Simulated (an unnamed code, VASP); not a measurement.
CaSe: VASP beside the unnamed code

POSCAR

```
CaSe
1.0
    0.0000000000      2.9675306062      2.9675306062
    2.9675306062      0.0000000000      2.9675306062
    2.9675306062      2.9675306062      0.0000000000
Ca Se
1 1
Direct
    0.0000000000      0.0000000000      0.0000000000
    0.5000000000      0.5000000000      0.5000000000
```

File INCAR.step1:

```
SYSTEM = CaSe
ALGO = Normal ; EDIFF = 1E-5
ENCUT = 440 ; GGA = PE
GGA_COMPAT = .FALSE. ; ISIF = 2
ISMEAR = 0 ; LASPH = .TRUE.
LCHARG = .FALSE. ; LREAL = .FALSE.
LWAVE = .TRUE. ; NBANDS = 15
NELM = 120 ; PREC = Accurate
SIGMA = 0.01
```

File INCAR.step2:

```
SYSTEM = CaSe
AEXX = 0.1 ; ALGO = Normal
EDIFF = 1E-6 ; ENCUT = 440
GGA_COMPAT = .FALSE. ; ISIF = 2
ISMEAR = 0 ; ISTART = 1
LASPH = .TRUE. ; LCHARG = .FALSE.
LHFCALC = .TRUE. ; LMIXTAU = .TRUE.
LREAL = .FALSE. ; LWAVE = .FALSE.
METAGGA = R2SCAN ; NBANDS = 15
NELM = 120 ; PREC = Accurate
PRECFOCK = Normal ; SIGMA = 0.01
```

KPOINTS

```
k-points
0
G
  6 6 6
  0 0 0
```

Input for the unnamed code:

```yaml
crystal:
  lattice:
    - [0.0, 2.9675306062, 2.9675306062]
    - [2.9675306062, 0.0, 2.9675306062]
    - [2.9675306062, 2.9675306062, 0.0]
  atoms:
    - { symbol: Ca, position: [0.0, 0.0, 0.0] }
    - { symbol: Se, position: [0.5, 0.5, 0.5] }
kpoints:
  mp_grid: { grid: [6, 6, 6] }
  band_path:
    path:
      - [0.0, 0.0, 0.0]
      - [0.5, 0.0, 0.5]
      - [0.625, 0.25, 0.625]
      - [0.375, 0.375, 0.75]
      - [0.5, 0.5, 0.5]
      - [0.5, 0.25, 0.75]
      - [0.0, 0.5, 0.5]
    npoints: 1
hamiltonian:
  xc: r2scanh
scf:
  occupations: { method: fixed }
  n_extra_bands: 4
output:
  forces: true
  stress: true
  eigenvalues: true
```

Alike in both runs: task single point; functional r2SCANh; k mesh 6 × 6 × 6; no spin polarisation.

|  | VASP | unnamed code |
| --- | --- | --- |
| version | VASP 6.6.1 | unnamed code |
| potentials or method | VASP PAW PBE potentials, release 64 (Ca_sv, Se) | plane waves, PAW |
| plane-wave cutoff (eV) | 440 | 500 |
| occupations | gaussian, width 0.01 eV | fixed |
| valence electrons in the cell | 16 | 26 |

The unnamed code gave:

* gap on the k mesh at the Fermi level (eV): 3.10
* pressure (GPa): 0.0

Task: Which values does VASP return?

Result: gap on the k mesh at the Fermi level (eV): 3.11; pressure (GPa): 0.1.

VASP's potentials were made for PBE, not for r2SCANh. VASP's potentials hold 16 valence electrons a cell and the unnamed code's 26, so a difference there can come from the potentials and not from the codes. The unnamed code's warnings: stress exchange threshold loose, stress scf threshold loose.

Cost of the runs:

- unnamed code: 90 s of wall time on 2 threads of an AMD EPYC 7R43 (Zen 3), started by `dft run input.yaml --threads 2 --pin off --max-ram 2211MiB --backend cpu --events-out ev --progress --plain --runs-dir out`.

Each run was timed once on a host shared with other jobs, which can slow it. A time includes anything else that the run computed. The unnamed code was a development build. These times show the scale of the cost.
